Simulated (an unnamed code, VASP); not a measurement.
Ta3N: VASP beside the unnamed code

INCAR

```
SYSTEM = Ta3N
PREC = Accurate
ENCUT = 520
EDIFF = 1E-6
ISMEAR = 0
SIGMA = 0.1
LREAL = .False.
LASPH = .True.
NELM = 80
ALGO = Normal
ISIF = 2
LWAVE = .False.
LCHARG = .False.
GGA = PS
NBANDS = 27
```

File KPOINTS:

```
regular mesh
0
Gamma
  14 14 6
  0 0 0
```

File POSCAR:

```
Ta3N
1.0
    3.1015103060      0.0134933967     -0.0017890122
   -1.5390695287      2.6657424641      0.0000016719
   -0.0044392408     -0.0025582066      7.7895885534
Ta N
3 1
Direct
    0.0000000000     -0.0836011871      0.5000000000
    0.3269122207      0.6933643810      0.1683541491
    0.6730877793      0.3664521503      0.8316458509
    0.0000000000      0.0237846559      0.0000000000
```

Input for the unnamed code:

```yaml
crystal:
  lattice:
    - [3.101510306, 0.0134933967, -0.0017890122]
    - [-1.5390695287, 2.6657424641, 1.6719e-06]
    - [-0.0044392408, -0.0025582066, 7.7895885534]
  atoms:
    - { symbol: Ta, position: [0.0, -0.0836011871, 0.5] }
    - { symbol: Ta, position: [0.3269122207, 0.693364381, 0.1683541491] }
    - { symbol: Ta, position: [0.6730877793, 0.3664521503, 0.8316458509] }
    - { symbol: "N", position: [0.0, 0.0237846559, 0.0] }
basis:
  ecutwfc: 420
kpoints:
  mp_grid: { grid: [14, 14, 6] }
hamiltonian:
  xc: pbesol
scf:
  occupations: { method: gaussian, width: 0.1 }
output:
  forces: true
  stress: true
  eigenvalues: true
```

Alike in both runs: task single point; functional PBEsol; k mesh 14 × 14 × 6; occupations gaussian, width 0.1 eV; no spin polarisation.

```csv
,VASP,unnamed code
version,VASP 6.6.1,unnamed code
potentials or method,"VASP PAW PBE potentials, release 64 (Ta_pv, N)","scalar-relativistic, plane waves, PAW"
plane-wave cutoff (eV),520,420
valence electrons in the cell,38,44
```

|  | VASP | unnamed code | unnamed code less VASP |
| --- | --- | --- | --- |
| gap on the k mesh at the Fermi level (eV) | none | none | - |
| pressure (GPa) | -20.8 | -21.0 | -0.23 |
| traceless stress, the component that is largest in VASP (GPa) | -2.22 | -2.24 | -0.021 |
| rms of the force components (eV/Å) | 0.090 | 0.094 | +0.0047 |

VASP's potentials were made for PBE, not for PBEsol. Atom by atom the forces differ by 0.017 eV/Å (rms over components). A gap of «none» marks a metal or a gap that the smearing closes. VASP's potentials hold 38 valence electrons a cell and the unnamed code's 44, so a difference there can come from the potentials and not from the codes. The unnamed code's warnings: structure snapped to symmetry.

Spin-orbit coupling is off throughout.

How long it took:

|  | VASP | unnamed code |
| --- | --- | --- |
| wall time | not given | 18 s |
| run on | 1 core | 1 thread |
| processor | Intel Xeon 6975P-C (Granite Rapids) | not recorded |
| launch command | `mpirun -np 1 vasp_std > vasp.out` | `dft run input.yaml --threads 1 --pin off --max-ram 1331MiB --backend cpu --events-out ev --progress --plain --runs-dir out` |

Each run was timed once on a shared host, so it is rough. A run may also have computed things that aren't shown. The unnamed code was a development build. These times show the scale of the cost.
